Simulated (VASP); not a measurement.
# Ni2Cl (Fd-3m) in VASP: a series of runs

Aim: see how the results for Ni2Cl move with the level of theory and the settings. Levels: PBE, PBEsol. Tasks: single point.

All numbers are computed with VASP 6.6.1; they aren't measurements. Logs are shortened: lines on timing, memory, paths and dates and some standing lists are left out, and cuts for length are marked.

## (1) The cell of the first run

The structure is cubic, space group Fd-3m (No. 227). Conventional cell: a = 7.191 Å, b = 7.191 Å, c = 7.191 Å, α = 90.00°, β = 90.00°, γ = 90.00°. Ni (site symmetry -3m) has 6 Ni at 2.54 Å and 6 Cl at 2.98 Å within 3.4 Å. Cl (site symmetry -43m) has 12 Ni at 2.98 Å and 4 Cl at 3.11 Å within 3.9 Å.

## (2) Single point, PBE

Input file INCAR:

```
PREC = Accurate
ENCUT = 600
EDIFF = 1E-6
ISMEAR = -1
SIGMA = 0.1
LREAL = F
LASPH = T
NELM = 120
ALGO = Normal
ISIF = 2
LWAVE = F
LCHARG = T
GGA = PE
LELF = T
LVHAR = T
NBANDS = 36
GGA_COMPAT = F
```

Input file KPOINTS:

```
regular mesh
0
Gamma
  4 4 4
```

Input file POSCAR:

```
Ni2Cl
1.0
    0.0000000000      3.5954340000      3.5954340000
    3.5954340000      0.0000000000      3.5954340000
    3.5954340000      3.5954340000      0.0000000000
Ni Cl
4 2
Direct
    0.6250000000      0.6250000000      0.6250000000
    0.1250000000      0.6250000000      0.6250000000
    0.6250000000      0.6250000000      0.1250000000
    0.6250000000      0.1250000000      0.6250000000
    0.0000000000      0.0000000000      0.0000000000
    0.2500000000      0.2500000000      0.2500000000
```

Potentials or basis: VASP PAW PBE potentials, release 64 (Ni, Cl).

On the command line:

```
cat potpaw_PBE.64/Ni/POTCAR potpaw_PBE.64/Cl/POTCAR > POTCAR
mpirun -np 1 vasp_std > vasp.out
```

OUTCAR:

```text
PREC = Accurate
   ENCUT = 600
   EDIFF = 1E-6
   ISMEAR = -1
   LREAL = F
   LASPH = T
   NELM = 120
   ISIF = 2
   GGA = PE

 ion  position               nearest neighbor table
   1  0.625  0.625  0.625-   2 2.54   3 2.54   4 2.54   3 2.54   4 2.54   2 2.54
   2  0.125  0.625  0.625-   1 2.54   3 2.54   4 2.54   1 2.54   3 2.54   4 2.54
   3  0.625  0.625  0.125-   1 2.54   1 2.54   2 2.54   4 2.54   4 2.54   2 2.54
   4  0.625  0.125  0.625-   1 2.54   3 2.54   1 2.54   2 2.54   3 2.54   2 2.54
   5  0.000  0.000  0.000-
   6  0.250  0.250  0.250-

  LATTYP: Found a face centered cubic cell.
 ALAT       =     7.1908680000

  Lattice vectors:

 A1 = (   0.0000000000,   3.5954340000,   3.5954340000)
 A2 = (   3.5954340000,   0.0000000000,   3.5954340000)
 A3 = (   3.5954340000,   3.5954340000,   0.0000000000)

Analysis of symmetry for initial positions (statically):
=====================================================================
 Subroutine PRICEL returns:
 Original cell was already a primitive cell.

 Routine SETGRP: Setting up the symmetry group for a
 face centered cubic supercell.

 Subroutine GETGRP returns: Found 48 space group operations
 (whereof 24 operations were pure point group operations)
 out of a pool of 48 trial point group operations.

The static configuration has the point symmetry T_d .
 The point group associated with its full space group is O_h .

Analysis of symmetry for dynamics (positions and initial velocities):
=====================================================================
 Subroutine PRICEL returns:
 Original cell was already a primitive cell.

 Routine SETGRP: Setting up the symmetry group for a
 face centered cubic supercell.

 Subroutine GETGRP returns: Found 48 space group operations
 (whereof 24 operations were pure point group operations)
 out of a pool of 48 trial point group operations.

The dynamic configuration has the point symmetry T_d .
 The point group associated with its full space group is O_h .

 Subroutine INISYM returns: Found 48 space group operations
 (whereof 24 operations are pure point group operations),
 and found     1 'primitive' translations

----------------------------------------------------------------------------------------

                                     Primitive cell

  volume of cell :      92.9574

[... 78 lines left out ...]
   NELM   =    120;   NELMIN=  2; NELMDL= -5     # of ELM steps
   EDIFF  = 0.1E-05   stopping-criterion for ELM
   LREAL  =      F    real-space projection
   EDIFFG = 0.1E-04   stopping-criterion for IOM
   NSW    =      0    number of steps for IOM
   IBRION =     -1    ionic relax: 0-MD 1-quasi-New 2-CG
   NFREE  =      0    steps in history (QN), initial steepest desc. (CG)
   ISIF   =      2    stress and relaxation
   ISYM   =      2    0-nonsym 1-usesym 2-fastsym
   POTIM  = 0.5000    time-step for ionic-motion
   TEBEG  =    0.0;   TEEND  =   0.0 temperature during run
   PSTRESS=    0.0 pullay stress
   NELECT =      54.0000    total number of electrons
   NUPDOWN=      -1.0000    fix difference up-down
   EMIN   =  10.00;   EMAX   =-10.00  energy-range for DOS
   EFERMI =   0.00;   METHOD = LEGACY
   ISMEAR =    -1;   SIGMA  =   0.10  broadening in eV -4-tet -1-fermi 0-gaus
   EFERMI_NEDOS =   21; number of points for ismear=-14 and -15
   IALGO  =     38    algorithm
   IMIX   =      4    mixing-type and parameters
     AMIX     =   0.40;   BMIX     =  1.00
     AMIX_MAG =   1.60;   BMIX_MAG =  1.00
  volume/ion in A,a.u.               =      15.49       104.55
  Fermi-wavevector in a.u.,A,eV,Ry     =   1.365981  2.581330 25.387179  1.865905
  Thomas-Fermi vector in A             =   2.492162
   LORBIT       =      0    0 simple, 1 ext, 2 COOP (PROOUT), +10 PAW based schemes
   GGA     = PE    functional components
   LHFCALC =     F    Hartree Fock is set to
   AEXX    =    0.0000 exact exchange contribution
   IVDW    =     0    specifies the selected vdW correction
   LEPSILON=     F    determine dielectric tensor
   LRPA    =     F    only Hartree local field effects (RPA)
 non-spin polarized calculation
  energy-cutoff  :      600.00
  volume of cell :       92.96
 maximum number of plane-waves:      3138
 NGX is ok and might be reduce to    42

 number of electron      54.0000021 magnetization

 Free energy of the ion-electron system (eV)
  ---------------------------------------------------
  ext. energy  EPLUGINS =         0.00000000
  ---------------------------------------------------
  free energy    TOTEN  =       -21.39941184 eV

  energy without entropy =      -20.92329524  energy(sigma->0) =      -21.16135354

 E-fermi :   5.8656     XC(G=0): -11.1419

 val. band max:        5.8169255969   @ k =   0.2500   0.0000   0.0000
 cond. band min:       5.9288778928   @ k =   0.5000   0.2500   0.0000
 fundamental gap:      0.1119522959
 Fermi energy:         5.8656283028

 k-point     1 :       0.0000    0.0000    0.0000
  band No.  band energies     occupation
      1     -10.3481      2.00000
      2      -8.9036      2.00000
      3       0.9009      2.00000
      4       0.9291      2.00000
      5       0.9291      2.00000
      6       0.9291      2.00000
[... 301 lines left out ...]
     35      13.0253      0.00000
     36      13.0253      0.00000

------------------------ aborting loop because EDIFF is reached ----------------------------------------

  FORCE on cell =-STRESS in cart. coord.  units (eV):
  Direction    XX          YY          ZZ          XY          YZ          ZX
  --------------------------------------------------------------------------------------
  -------------------------------------------------------------------------------------
  Total       -3.1920457     -3.1920457     -3.1920457      0.0000000     -0.0000000      0.0000000
  in kB      -55.0168499    -55.0168499    -55.0168499      0.0000000     -0.0000000      0.0000000
  external PRESSURE =     -55.0168499 kB  Pullay stress =       0.0000000 kB

 VOLUME and BASIS-vectors are now :
 -----------------------------------------------------------------------------
  energy-cutoff  :      600.00
  volume of cell :       92.96
      direct lattice vectors                 reciprocal lattice vectors
     0.000000000  3.595434000  3.595434000    -0.139065270  0.139065270  0.139065270
     3.595434000  0.000000000  3.595434000     0.139065270 -0.139065270  0.139065270
     3.595434000  3.595434000  0.000000000     0.139065270  0.139065270 -0.139065270

 POSITION                                       TOTAL-FORCE (eV/Angst)
 -----------------------------------------------------------------------------------
      4.49429      4.49429      4.49429         0.000000      0.000000     -0.000000
      4.49429      2.69658      2.69658         0.000000      0.000000      0.000000
      2.69658      2.69658      4.49429         0.000000      0.000000      0.000000
      2.69658      4.49429      2.69658         0.000000      0.000000     -0.000000
      0.00000      0.00000      0.00000        -0.000000     -0.000000     -0.000000
      1.79772      1.79772      1.79772         0.000000      0.000000      0.000000
 -----------------------------------------------------------------------------------
    total drift:                                0.000000      0.000000      0.000000

  FREE ENERGIE OF THE ION-ELECTRON SYSTEM (eV)
  ---------------------------------------------------
  free  energy   TOTEN  =       -21.3994118391 eV

  energy  without entropy=      -20.9232952411  energy(sigma->0) =      -21.16135354
```

stdout:

```text
POSCAR found type information on POSCAR NiCl
 POSCAR found :  2 types and       6 ions
 scaLAPACK will be used
 LDA part: xc-table for (Slater+PW92), standard interpolation
 POSCAR, INCAR and KPOINTS ok, starting setup
 FFT: planning ... GRIDC
 FFT: planning ... GRID_SOFT
 FFT: planning ... GRID
 WAVECAR not read
 entering main loop
```

Wall time 98 s (1 thread of Intel Xeon 8259CL, shared host); peak memory 0.26 GiB.

What came out:

| Item | Value |
| --- | --- |
| Free energy | -21.3994 eV |
| Pressure | -5.5 GPa |
| Band gap on the k mesh | zero (bands 27 and 28 overlap by 0.56 eV) |

Caveat: the k points lie up to 0.38 Å⁻¹ apart, too coarse for converged energies and pressures of a metal; the run has no spin polarisation.

## (3) Single point, PBEsol

Input file INCAR:

```
ALGO = Normal
EDIFF = 1E-6
ENCUT = 600
GGA = PS
GGA_COMPAT = F
ISIF = 2
ISMEAR = -1
LASPH = T
LCHARG = F
LREAL = F
LWAVE = F
NBANDS = 36
NELM = 120
PREC = Accurate
SIGMA = 0.1
```

Input file KPOINTS:

```
k-points
0
Gamma
  4 4 4
```

POSCAR is that of step 2.

Potentials or basis: VASP PAW PBE potentials, release 64 (Ni, Cl).

On the command line:

```
cat potpaw_PBE.64/Ni/POTCAR potpaw_PBE.64/Cl/POTCAR > POTCAR
mpirun -np 1 vasp_std > vasp.out
```

Wall time 82 s (1 thread of Intel Xeon 8259CL, shared host); peak memory 0.25 GiB.

Results (log left out):

* Free energy: -23.9926 eV
* Pressure: -11.1 GPa
* Band gap on the k mesh: zero (bands 27 and 28 overlap by 0.55 eV)

Levels at points of the mesh, in eV from the Fermi level:
| k point | band 24 | band 25 | band 26 | band 27 | band 28 | band 29 | band 30 | band 31 |
| --- | --- | --- | --- | --- | --- | --- | --- | --- |
| (0.00, 0.00, 0.00) | -0.30 | -0.26 | -0.26 | 0.34 | 0.34 | 0.34 | 1.30 | 3.90 |
| (0.50, 0.00, 0.00) | -0.38 | -0.38 | -0.33 | -0.06 | -0.06 | 0.34 | 0.75 | 3.81 |
| (0.50, 0.50, 0.00) | -0.34 | -0.30 | -0.30 | -0.14 | -0.14 | 0.20 | 0.20 | 4.57 |

Caveat: the k points lie up to 0.38 Å⁻¹ apart, too coarse for converged energies and pressures of a metal; the PAW data sets were made with another functional, which shifts forces and pressure a little; the run has no spin polarisation. Spin polarisation is off, so any magnetic state and its effect on volume and gap are missing.

## (4) Single point, PBE

Input file INCAR:

```
PREC = Accurate ; ENCUT = 600
EDIFF = 1E-6 ; ISMEAR = -4
SIGMA = 0.1 ; LREAL = False
LASPH = True ; NELM = 120
ALGO = Normal ; ISIF = 2
LWAVE = False ; LCHARG = False
GGA = PE ; NBANDS = 36
GGA_COMPAT = False
```

Input file KPOINTS:

```
Automatic mesh
0
Gamma
  4 4 4
```

POSCAR is that of step 3.

Potentials or basis: VASP PAW PBE potentials, release 64 (Ni, Cl).

On the command line:

```
cat potpaw_PBE.64/Ni/POTCAR potpaw_PBE.64/Cl/POTCAR > POTCAR
mpirun -np 1 vasp_std > vasp.out
```

OUTCAR:

```text
PREC = Accurate
   ENCUT = 600
   EDIFF = 1E-6
   ISMEAR = -4
   LREAL = False
   LASPH = True
   NELM = 120
   ISIF = 2
   GGA = PE

 ion  position               nearest neighbor table
   1  0.625  0.625  0.625-   2 2.54   3 2.54   4 2.54   3 2.54   4 2.54   2 2.54
   2  0.125  0.625  0.625-   1 2.54   3 2.54   4 2.54   1 2.54   3 2.54   4 2.54
   3  0.625  0.625  0.125-   1 2.54   1 2.54   2 2.54   4 2.54   4 2.54   2 2.54
   4  0.625  0.125  0.625-   1 2.54   3 2.54   1 2.54   2 2.54   3 2.54   2 2.54
   5  0.000  0.000  0.000-
   6  0.250  0.250  0.250-

  LATTYP: Found a face centered cubic cell.
[... 502 lines left out ...]
  -------------------------------------------------------------------------------------
  Total       -3.5384386     -3.5384386     -3.5384386     -0.0000000     -0.0000000     -0.0000000
  in kB      -60.9871432    -60.9871432    -60.9871432     -0.0000000     -0.0000000     -0.0000000
  external PRESSURE =     -60.9871432 kB  Pullay stress =       0.0000000 kB

 VOLUME and BASIS-vectors are now :
 -----------------------------------------------------------------------------
  energy-cutoff  :      600.00
  volume of cell :       92.96
      direct lattice vectors                 reciprocal lattice vectors
     0.000000000  3.595434000  3.595434000    -0.139065270  0.139065270  0.139065270
     3.595434000  0.000000000  3.595434000     0.139065270 -0.139065270  0.139065270
     3.595434000  3.595434000  0.000000000     0.139065270  0.139065270 -0.139065270

 POSITION                                       TOTAL-FORCE (eV/Angst)
 -----------------------------------------------------------------------------------
      4.49429      4.49429      4.49429        -0.000000     -0.000000      0.000000
      4.49429      2.69658      2.69658        -0.000000     -0.000000      0.000000
      2.69658      2.69658      4.49429        -0.000000     -0.000000      0.000000
      2.69658      4.49429      2.69658        -0.000000     -0.000000      0.000000
      0.00000      0.00000      0.00000        -0.000000     -0.000000     -0.000000
      1.79772      1.79772      1.79772         0.000000      0.000000      0.000000
 -----------------------------------------------------------------------------------
    total drift:                                0.000000      0.000000      0.000000

  FREE ENERGIE OF THE ION-ELECTRON SYSTEM (eV)
  ---------------------------------------------------
  free  energy   TOTEN  =       -21.1346432984 eV

  energy  without entropy=      -21.1346432984  energy(sigma->0) =      -21.13464330
```

OSZICAR:

```text
N       E                     dE             d eps       ncg     rms          rms(c)
DAV:   1     0.437408756061E+03    0.43741E+03   -0.26887E+04   576   0.202E+03
DAV:   2     0.259720973793E+02   -0.41144E+03   -0.39768E+03   580   0.402E+02
DAV:   3    -0.204866920422E+02   -0.46459E+02   -0.43226E+02   668   0.143E+02
DAV:   4    -0.234783084314E+02   -0.29916E+01   -0.29314E+01   672   0.343E+01
DAV:   5    -0.235502230997E+02   -0.71915E-01   -0.71848E-01   688   0.522E+00    0.211E+01
DAV:   6    -0.292671015507E+02   -0.57169E+01   -0.55821E+01   704   0.863E+01    0.282E+01
DAV:   7    -0.211094150293E+02    0.81577E+01   -0.46563E+01   696   0.681E+01    0.509E+00
DAV:   8    -0.211656086998E+02   -0.56194E-01   -0.19459E+00   592   0.756E+00    0.374E+00
DAV:   9    -0.211354053916E+02    0.30203E-01   -0.93297E-02   828   0.232E+00    0.824E-01
DAV:  10    -0.211346583126E+02    0.74708E-03   -0.12985E-02   680   0.850E-01    0.195E-01
DAV:  11    -0.211346435155E+02    0.14797E-04   -0.80988E-04   636   0.208E-01    0.812E-02
DAV:  12    -0.211346441915E+02   -0.67598E-06   -0.73581E-05   800   0.651E-02    0.315E-02
DAV:  13    -0.211346437183E+02    0.47321E-06   -0.40602E-05   688   0.581E-02    0.946E-03
DAV:  14    -0.211346432984E+02    0.41988E-06   -0.14767E-06   324   0.112E-02
   1 F= -.21134643E+02 E0= -.21134643E+02  d E =0.000000E+00
```

It took 92 s on 1 thread of Intel Xeon 8259CL, shared host; peak memory 0.25 GiB.

What came out:

```yaml
Free_energy: -21.1346 eV
Pressure: -6.1 GPa
Band_gap_on_the_k_mesh: zero (bands 27 and 28 overlap by 0.55 eV)
```

Caveat: the k points lie up to 0.38 Å⁻¹ apart, too coarse for converged energies and pressures of a metal; the run has no spin polarisation; tetrahedron occupations give inexact forces and stress in metals.

(Part 1 of 2 ends here.)

The gap in the log of VASP goes by the Fermi energy; the results here count the filled bands.